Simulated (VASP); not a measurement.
# Mg2Se (P4_2/nmc) in VASP: further runs

Mg2Se is run at these levels: PBE; tasks: single point, relaxation of cell and atoms.

Program: VASP 6.6.1. These are calculated values, not measurements. Logs are shortened: lines on timing, memory, paths and dates and some standing lists are left out, and cuts for length are marked.

### 1 The cell of the first run

Symmetry: P4_2/nmc, No. 137, tetragonal system. Conventional cell: a = 3.798 Å, b = 3.798 Å, c = 11.436 Å, α = 90.00°, β = 90.00°, γ = 90.00°. Within 3.5 Å of Mg (site symmetry 2mm) lie 2 Se at 2.58 Å and 4 Mg at 3.49 Å. Se (site symmetry -4m2) has 4 Mg at 2.58 Å within 3.4 Å.

### 2 Single point, PBE

Contents of INCAR:

```
PREC = Accurate
ENCUT = 520
EDIFF = 1E-6
ISMEAR = 0
SIGMA = 0.1
LREAL = F
LASPH = T
NELM = 60
ALGO = Normal
ISIF = 2
LWAVE = F
LCHARG = F
GGA = PE
NBANDS = 19
```

Contents of KPOINTS:

```
Automatic mesh
0
Gamma
  10 10 4
```

Contents of POSCAR:

```
Mg2Se
1.0
    3.7976932630      0.0000000000      0.0000000000
    0.0000000000      3.7976932630      0.0000000000
    0.0000000000      0.0000000000     11.4356853484
Mg Se
4 2
Direct
    0.0000000000      0.5000000000      0.3473128396
    0.0000000000      0.5000000000      0.8473128396
    0.5000000000      0.0000000000      0.1526871604
    0.5000000000      0.0000000000      0.6526871604
    0.0000000000      0.0000000000      0.0000000000
    0.5000000000      0.5000000000      0.5000000000
```

Potentials or basis: VASP PAW PBE potentials, release 64 (Mg, Se).

Started as:

```
$ cat potpaw_PBE.64/Mg/POTCAR potpaw_PBE.64/Se/POTCAR > POTCAR
$ mpirun -np 1 vasp_std > vasp.out
```

OUTCAR:

```text
PREC = Accurate
   ENCUT = 520
   EDIFF = 1E-6
   ISMEAR = 0
   LREAL = F
   LASPH = T
   NELM = 60
   ISIF = 2
   GGA = PE

 ion  position               nearest neighbor table
   1  0.000  0.500  0.347-   6 2.58   6 2.58   3 3.49   3 3.49   3 3.49   3 3.49
   2  0.000  0.500  0.847-   5 2.58   5 2.58   4 3.49   4 3.49   4 3.49   4 3.49
   3  0.500  0.000  0.153-   5 2.58   5 2.58   1 3.49   1 3.49   1 3.49   1 3.49
   4  0.500  0.000  0.653-   6 2.58   6 2.58   2 3.49   2 3.49   2 3.49   2 3.49
   5  0.000  0.000  0.000-   2 2.58   3 2.58   2 2.58   3 2.58
   6  0.500  0.500  0.500-   1 2.58   4 2.58   4 2.58   1 2.58

  LATTYP: Found a simple tetragonal cell.
 ALAT       =     3.7976932630
 C/A-ratio  =     3.0112187995

  Lattice vectors:

 A1 = (   3.7976932630,   0.0000000000,   0.0000000000)
 A2 = (   0.0000000000,   3.7976932630,   0.0000000000)
 A3 = (   0.0000000000,   0.0000000000,  11.4356853484)

Analysis of symmetry for initial positions (statically):
=====================================================================
 Subroutine PRICEL returns:
 Original cell was already a primitive cell.

 Routine SETGRP: Setting up the symmetry group for a
 simple tetragonal supercell.

 Subroutine GETGRP returns: Found 16 space group operations
 (whereof  8 operations were pure point group operations)
 out of a pool of 16 trial point group operations.

The static configuration has the point symmetry D_2d.
 The point group associated with its full space group is D_4h.

Analysis of symmetry for dynamics (positions and initial velocities):
=====================================================================
 Subroutine PRICEL returns:
 Original cell was already a primitive cell.

 Routine SETGRP: Setting up the symmetry group for a
 simple tetragonal supercell.

 Subroutine GETGRP returns: Found 16 space group operations
 (whereof  8 operations were pure point group operations)
 out of a pool of 16 trial point group operations.

The dynamic configuration has the point symmetry D_2d.
 The point group associated with its full space group is D_4h.

 Subroutine INISYM returns: Found 16 space group operations
 (whereof  8 operations are pure point group operations),
 and found     1 'primitive' translations

----------------------------------------------------------------------------------------

                                     Primitive cell

  volume of cell :     164.9309

  direct lattice vectors                    reciprocal lattice vectors
     3.797693263  0.000000000  0.000000000     0.263317738  0.000000000  0.000000000
     0.000000000  3.797693263  0.000000000     0.000000000  0.263317738  0.000000000
     0.000000000  0.000000000 11.435685348     0.000000000  0.000000000  0.087445568

  length of vectors
     3.797693263  3.797693263 11.435685348     0.263317738  0.263317738  0.087445568

  position of ions in fractional coordinates (direct lattice)
     0.000000000  0.500000000  0.347312840
     0.000000000  0.500000000  0.847312840
     0.500000000  0.000000000  0.152687160
     0.500000000  0.000000000  0.652687160
     0.000000000  0.000000000  0.000000000
     0.500000000  0.500000000  0.500000000

  ion indices of the primitive-cell ions
   primitive index   ion index
                 1           1
                 2           2
                 3           3
                 4           4
                 5           5
                 6           6

----------------------------------------------------------------------------------------

 KPOINTS: Automatic mesh

Automatic generation of k-mesh.
 Grid dimensions read from file:
 generate k-points for:   10   10    4

 Generating k-lattice:

  Cartesian coordinates                     Fractional coordinates (reciprocal lattice)
     0.026331774  0.000000000  0.000000000     0.100000000  0.000000000  0.000000000
     0.000000000  0.026331774  0.000000000     0.000000000  0.100000000  0.000000000
     0.000000000  0.000000000  0.021861392     0.000000000  0.000000000  0.250000000

  Length of vectors
     0.026331774  0.026331774  0.021861392

  Shift w.r.t. Gamma in fractional coordinates (k-lattice)
     0.000000000  0.000000000  0.000000000

 Subroutine IBZKPT returns following result:
 ===========================================

 Found     63 irreducible k-points:

 Following reciprocal coordinates:
            Coordinates               Weight
  0.000000  0.000000  0.000000      1.000000
  0.100000  0.000000  0.000000      4.000000
  0.200000  0.000000  0.000000      4.000000
  0.300000  0.000000  0.000000      4.000000
  0.400000  0.000000  0.000000      4.000000
  0.500000  0.000000  0.000000      2.000000
[... 16 lines left out ...]
  0.100000  0.000000  0.250000      8.000000
  0.200000  0.000000  0.250000      8.000000
 [... further k-points ...]
   k-points           NKPTS =     63   k-points in BZ     NKDIM =     63   number of bands    NBANDS=     19
   number of dos      NEDOS =    301   number of ions     NIONS =      6
   total plane-waves  NPLWV =  70560
   dimension x,y,z NGX =    28 NGY =   28 NGZ =   90
   dimension x,y,z NGXF=    56 NGYF=   56 NGZF=  180
   ions per type =               4   2
   NGX,Y,Z   is equivalent  to a cutoff of  12.26, 12.26, 13.08 a.u.
   NGXF,Y,Z  is equivalent  to a cutoff of  24.51, 24.51, 26.17 a.u.
 SYSTEM =  unknown system
   PREC   = accura    normal or accurate (medium, high low for compatibility)
   ISTART =      0    job   : 0-new  1-cont  2-samecut
   ICHARG =      2    charge: 1-file 2-atom 10-const
   ISPIN  =      1    spin polarized calculation?
   LNONCOLLINEAR =      F non collinear calculations
   LSORBIT =      F    spin-orbit coupling
   LASPH  =      T    aspherical Exc in radial PAW
   ENCUT  =  520.0 eV  38.22 Ry    6.18 a.u.   7.06  7.06 21.26*2*pi/ulx,y,z
   NELM   =     60;   NELMIN=  2; NELMDL= -5     # of ELM steps
   EDIFF  = 0.1E-05   stopping-criterion for ELM
   LREAL  =      F    real-space projection
   EDIFFG = 0.1E-04   stopping-criterion for IOM
   NSW    =      0    number of steps for IOM
   IBRION =     -1    ionic relax: 0-MD 1-quasi-New 2-CG
   NFREE  =      0    steps in history (QN), initial steepest desc. (CG)
   ISIF   =      2    stress and relaxation
   ISYM   =      2    0-nonsym 1-usesym 2-fastsym
   POTIM  = 0.5000    time-step for ionic-motion
   TEBEG  =    0.0;   TEEND  =   0.0 temperature during run
   PSTRESS=    0.0 pullay stress
   NELECT =      20.0000    total number of electrons
   NUPDOWN=      -1.0000    fix difference up-down
   EMIN   =  10.00;   EMAX   =-10.00  energy-range for DOS
   EFERMI =   0.00;   METHOD = LEGACY
   ISMEAR =     0;   SIGMA  =   0.10  broadening in eV -4-tet -1-fermi 0-gaus
   EFERMI_NEDOS =   21; number of points for ismear=-14 and -15
   IALGO  =     38    algorithm
   IMIX   =      4    mixing-type and parameters
     AMIX     =   0.40;   BMIX     =  1.00
     AMIX_MAG =   1.60;   BMIX_MAG =  1.00
  volume/ion in A,a.u.               =      27.49       185.50
  Fermi-wavevector in a.u.,A,eV,Ry     =   0.810309  1.531263  8.933602  0.656601
  Thomas-Fermi vector in A             =   1.919461
   LORBIT       =      0    0 simple, 1 ext, 2 COOP (PROOUT), +10 PAW based schemes
   GGA     = PE    functional components
   LHFCALC =     F    Hartree Fock is set to
   AEXX    =    0.0000 exact exchange contribution
   IVDW    =     0    specifies the selected vdW correction
   LEPSILON=     F    determine dielectric tensor
   LRPA    =     F    only Hartree local field effects (RPA)
 non-spin polarized calculation
 Gauss-broadening in eV      SIGMA  =   0.10
  energy-cutoff  :      520.00
  volume of cell :      164.93
 maximum number of plane-waves:      4470
   NGX = 15   NGY = 15   NGZ = 43

 number of electron      20.0000000 magnetization

 Free energy of the ion-electron system (eV)
  ---------------------------------------------------
  ext. energy  EPLUGINS =         0.00000000
  ---------------------------------------------------
  free energy    TOTEN  =       -15.79422314 eV

  energy without entropy =      -15.78523574  energy(sigma->0) =      -15.78972944

 E-fermi :   1.9776     XC(G=0):  -8.0813

 val. band max:        1.9639798902   @ k =   0.4000   0.4000   0.2500
 cond. band min:       1.9844981034   @ k =   0.4000   0.0000   0.2500
 fundamental gap:      0.0205182133
 Fermi energy:         1.9776430227

 k-point     1 :       0.0000    0.0000    0.0000
  band No.  band energies     occupation
      1     -10.9969      2.00000
      2     -10.9663      2.00000
      3      -3.5449      2.00000
      4      -2.1482      2.00000
      5      -1.6361      2.00000
      6       0.5784      2.00000
[... 11 lines left out ...]
     18       7.1941      0.00000
     19       7.9269      0.00000

 k-point     2 :       0.1000    0.0000    0.0000
  band No.  band energies     occupation
      1     -10.9609      2.00000
      2     -10.9316      2.00000
      3      -3.4582      2.00000
      4      -2.0942      2.00000
      5      -1.5964      2.00000
      6       0.0778      2.00000
[... 11 lines left out ...]
     18       7.4176      0.00000
     19       7.7950      0.00000

 k-point     3 :       0.2000    0.0000    0.0000
  band No.  band energies     occupation
      1     -10.8630      2.00000
      2     -10.8376      2.00000
      3      -3.2048      2.00000
      4      -1.9517      2.00000
      5      -1.6068      2.00000
      6      -0.8424      2.00000
[... 11 lines left out ...]
     18       7.1792      0.00000
     19       8.1910      0.00000

 k-point     4 :       0.3000    0.0000    0.0000
  band No.  band energies     occupation
      1     -10.7338      2.00000
      2     -10.7150      2.00000
      3      -2.8119      2.00000
      4      -1.9571      2.00000
      5      -1.8608      2.00000
      6      -1.6032      2.00000
[... 11 lines left out ...]
     18       7.6226      0.00000
     19       8.2762      0.00000

 k-point     5 :       0.4000    0.0000    0.0000
  band No.  band energies     occupation
      1     -10.6207      2.00000
      2     -10.6106      2.00000
      3      -2.4660      2.00000
      4      -2.3205      2.00000
      5      -2.2323      2.00000
      6      -1.6525      2.00000
[... 11 lines left out ...]
     18       7.6248      0.00000
     19       8.2152      0.00000

 k-point     6 :       0.5000    0.0000    0.0000
  band No.  band energies     occupation
      1     -10.5723      2.00000
      2     -10.5723      2.00000
      3      -2.5481      2.00000
      4      -2.5481      2.00000
      5      -1.8516      2.00000
      6      -1.8516      2.00000
[... 11 lines left out ...]
     18       7.6476      0.00000
     19       8.7386      0.00000

 k-point     7 :       0.1000    0.1000    0.0000
  band No.  band energies     occupation
      1     -10.9251      2.00000
      2     -10.8971      2.00000
      3      -3.3721      2.00000
      4      -2.0406      2.00000
      5      -1.5561      2.00000
      6       0.0083      2.00000
[... 11 lines left out ...]
     18       7.6857      0.00000
     19       7.7731      0.00000

 k-point     8 :       0.2000    0.1000    0.0000
  band No.  band energies     occupation
      1     -10.8280      2.00000
      2     -10.8037      2.00000
      3      -3.1206      2.00000
      4      -1.8995      2.00000
      5      -1.5598      2.00000
      6      -0.8028      2.00000
[... 256 lines left out ...]
 k-point    20 :       0.5000    0.4000    0.0000
  band No.  band energies     occupation
      1     -10.2415      2.00000
      2     -10.2415      2.00000
      3      -1.8267      2.00000
      4      -1.8267      2.00000
      5      -1.5258      2.00000
      6      -1.5258      2.00000
[... 11 lines left out ...]
     18       5.5173      0.00000
     19       6.4026      0.00000

 k-point    21 :       0.5000    0.5000    0.0000
  band No.  band energies     occupation
      1     -10.2028      2.00000
      2     -10.2028      2.00000
      3      -1.7722      2.00000
      4      -1.7722      2.00000
      5      -1.6453      2.00000
      6      -1.6453      2.00000
[... 11 lines left out ...]
     18       5.0482      0.00000
     19       6.2556      0.00000

 k-point    22 :       0.0000    0.0000    0.2500
  band No.  band energies     occupation
      1     -10.9925      2.00000
      2     -10.9709      2.00000
      3      -3.4376      2.00000
      4      -2.6250      2.00000
      5      -1.0155      2.00000
      6       0.5841      2.00000
[... 11 lines left out ...]
     18       7.0983      0.00000
     19       7.6477      0.00000

 k-point    23 :       0.1000    0.0000    0.2500
  band No.  band energies     occupation
      1     -10.9566      2.00000
      2     -10.9359      2.00000
      3      -3.3529      2.00000
      4      -2.5574      2.00000
      5      -1.0104      2.00000
      6       0.0531      2.00000
[... 11 lines left out ...]
     18       7.3096      0.00000
     19       7.6451      0.00000

 k-point    24 :       0.2000    0.0000    0.2500
  band No.  band energies     occupation
      1     -10.8593      2.00000
      2     -10.8414      2.00000
      3      -3.1071      2.00000
      4      -2.3766      2.00000
      5      -1.2021      2.00000
      6      -0.8396      2.00000
[... 11 lines left out ...]
     18       7.5975      0.00000
     19       7.9374      0.00000

 [... further k-points ...]
[... 5 lines left out ...]
  --------------------------------------------------------------------------------------
  -------------------------------------------------------------------------------------
  Total       -0.0545808     -0.0545808     -0.1032572      0.0000000      0.0000000      0.0000000
  in kB       -0.5302104     -0.5302104     -1.0030652      0.0000000      0.0000000      0.0000000
  external PRESSURE =      -0.6878286 kB  Pullay stress =       0.0000000 kB

 VOLUME and BASIS-vectors are now :
 -----------------------------------------------------------------------------
  energy-cutoff  :      520.00
  volume of cell :      164.93
      direct lattice vectors                 reciprocal lattice vectors
     3.797693263  0.000000000  0.000000000     0.263317738  0.000000000  0.000000000
     0.000000000  3.797693263  0.000000000     0.000000000  0.263317738  0.000000000
     0.000000000  0.000000000 11.435685348     0.000000000  0.000000000  0.087445568

 POSITION                                       TOTAL-FORCE (eV/Angst)
 -----------------------------------------------------------------------------------
      0.00000      1.89885      3.97176         0.000000      0.000000      0.002770
      0.00000      1.89885      9.68960         0.000000      0.000000      0.002770
      1.89885      0.00000      1.74608         0.000000      0.000000     -0.002770
      1.89885      0.00000      7.46392         0.000000     -0.000000     -0.002770
      0.00000      0.00000      0.00000         0.000000      0.000000      0.000000
      1.89885      1.89885      5.71784         0.000000     -0.000000      0.000000
 -----------------------------------------------------------------------------------
    total drift:                               -0.000000      0.000000      0.000000

  FREE ENERGIE OF THE ION-ELECTRON SYSTEM (eV)
  ---------------------------------------------------
  free  energy   TOTEN  =       -15.7942231402 eV

  energy  without entropy=      -15.7852357434  energy(sigma->0) =      -15.78972944
```

Wall time 2.4 min (1 thread of Intel Xeon Platinum 8488C (Sapphire Rapids), shared host); peak memory 0.36 GiB.

What came out:

- Free energy: -15.7942 eV
- Pressure: -0.1 GPa
- Band gap on the k mesh: zero (bands 10 and 11 overlap by 1.33 eV)

Forces on the atoms (eV/Å):
```
Mg   0.000  0.000  0.003
Mg   0.000  0.000  0.003
Mg   0.000  0.000 -0.003
Mg   0.000  0.000 -0.003
Se   0.000  0.000  0.000
Se   0.000  0.000  0.000
```

### 3 Relaxation of cell and atoms, PBE

This run uses another cell than the first one, of 22.58 Å³/atom.

Contents of INCAR:

```
ALGO = Normal
EDIFF = 1E-6
EDIFFG = -0.04
ENCUT = 600
GGA = PE
IBRION = 2
ISIF = 3
ISMEAR = 0
LASPH = T
LCHARG = F
LREAL = F
LWAVE = F
NELM = 80
NSW = 90
PREC = Accurate
SIGMA = 0.1
```

Contents of KPOINTS:

```
k-points
0
Gamma
  4 4 4
```

Contents of POSCAR:

```
Mg2Se
1.0
    4.5488935119      0.0000000000      0.0000000000
    0.0000000000      4.5488935119      0.0000000000
    0.0000000000      0.0000000000      6.5486559638
Mg Se
4 2
Direct
    0.0000000000      0.5000000000      0.2030000000
    0.0000000000      0.5000000000      0.7030000000
    0.5000000000      0.0000000000      0.2970000000
    0.5000000000      0.0000000000      0.7970000000
    0.0000000000      0.0000000000      0.0000000000
    0.5000000000      0.5000000000      0.5000000000
```

Potentials or basis: VASP PAW PBE potentials, release 64 (Mg, Se).

Started as:

```
$ cat potpaw_PBE.64/Mg/POTCAR potpaw_PBE.64/Se/POTCAR > POTCAR
$ mpirun -np 1 vasp_std > vasp.out
```

Wall time 4.5 min (1 thread of Intel Xeon Platinum 8488C (Sapphire Rapids), shared host); peak memory 0.28 GiB.

Results (log left out):

```yaml
Free_energy: -15.0466 eV
Relaxed_volume: 24.99 Å³/atom
Relaxed_cell: a = 4.332 Å, b = 4.332 Å, c = 7.990 Å, α = 90.00°, β = 90.00°, γ = 90.00°
Space_group_after_relaxing_to_0.1_Å: P4_2/nmc (No. 137)
Energy_gained_by_relaxing: 98.4 meV/atom
Ionic_steps: 13
Pressure_after_relaxing: 0.1 GPa
Largest_force_after_relaxing: 0.020 eV/Å
Band_gap_on_the_k_mesh: zero (bands 10 and 11 overlap by 1.28 eV)
```

Forces on the atoms (eV/Å):
```
Mg   0.000  0.000 -0.020
Mg   0.000  0.000 -0.020
Mg   0.000  0.000  0.020
Mg   0.000  0.000  0.020
Se   0.000  0.000  0.000
Se   0.000  0.000  0.000
```

Stress tensor (GPa, compression positive):
```
 0.12  0.00  0.00
 0.00  0.12  0.00
 0.00  0.00 -0.02
```

The path:
```csv
step,energy change (eV),largest force (eV/Å),pressure (GPa),volume (Å³)
1,0.0000,0.2662,5.89,135.51
2,-0.3260,0.1231,0.54,152.46
3,-0.3307,0.1040,-0.11,155.27
4,-0.3307,0.1066,-0.02,154.86
5,-0.3354,0.1046,-0.02,154.78
6,-0.3482,0.0979,-0.01,154.53
7,-0.3716,0.0855,0.02,153.96
8,-0.4470,0.0630,0.22,152.49
9,-0.5874,0.0178,0.44,148.34
10,-0.5882,0.0087,0.37,148.99
11,-0.5889,0.0139,0.41,148.65
12,-0.5247,0.0448,-1.70,158.27
13,-0.5904,0.0197,0.07,149.92
```

Final structure:
```xyz
6
Lattice="4.3318 0.0000 0.0000 0.0000 4.3318 0.0000 0.0000 0.0000 7.9896" Properties=species:S:1:pos:R:3 pbc="T T T"
Mg    0.0000    2.1659    1.9047
Mg    0.0000    2.1659    5.8995
Mg    2.1659    0.0000    2.0901
Mg    2.1659    0.0000    6.0849
Se    4.3318    0.0000    0.0000
Se    2.1659    2.1659    3.9948
```

Levels at points of the mesh, in eV from the Fermi level:
```csv
k point,band 6,band 7,band 8,band 9,band 10,band 11,band 12,band 13,band 14
"(0.00, 0.00, 0.00)",-3.61,-3.36,-3.07,-3.07,-0.20,1.26,1.67,1.67,2.05
"(0.50, 0.00, 0.00)",-5.22,-3.11,-3.11,-0.21,-0.21,0.18,0.18,2.07,2.07
"(0.50, 0.50, 0.00)",-4.61,-4.40,-4.40,-1.03,-1.03,-1.00,-1.00,3.07,3.07
"(0.00, 0.00, 0.50)",-3.37,-3.36,-3.36,-0.88,-0.88,1.17,1.17,1.79,1.79
"(0.50, 0.00, 0.50)",-4.24,-3.11,-3.11,-1.97,-1.97,2.09,2.09,2.23,2.23
"(0.50, 0.50, 0.50)",-4.99,-4.67,-4.67,0.25,0.25,0.25,0.56,0.56,0.56
```

Caveat: a cell axis changed by over 15 % at a fixed basis, so the end point is rough.

(Part 1 of 2 ends here.)

The gap in the log of VASP goes by the Fermi energy; the results here count the filled bands.